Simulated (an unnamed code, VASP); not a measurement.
## Rb3Mg in VASP and in the unnamed code

```xyz
4
Lattice="-3.3111 3.3111 6.3484 3.3111 -3.3111 6.3484 3.3111 3.3111 -6.3484" Properties=species:S:1:pos:R:3 pbc="T T T"
Rb    0.0000    0.0000    6.3484
Rb    0.0000    3.3111    3.1742
Rb    3.3111    0.0000    3.1742
Mg    0.0000    0.0000    0.0000
```

Alike in both runs: task single point; functional PBE; k mesh 5 × 5 × 5; occupations fermi-dirac, width 0.1 eV; no spin polarisation.

|  | VASP | unnamed code |
| --- | --- | --- |
| version | VASP 6.6.1 | unnamed code |
| potentials or method | VASP PAW PBE potentials, release 64 (Rb_sv, Mg), cutoff 520 eV | plane waves, PAW |
| valence electrons in the cell | 29 | 37 |

```csv
,VASP,unnamed code,unnamed code less VASP
pressure (GPa),-0.2,-0.2,0.00
```

The functional is the same, so the differences come from potentials, cutoffs and numerics. VASP's potentials hold 29 valence electrons a cell and the unnamed code's 37, so a difference there can come from the potentials and not from the codes.
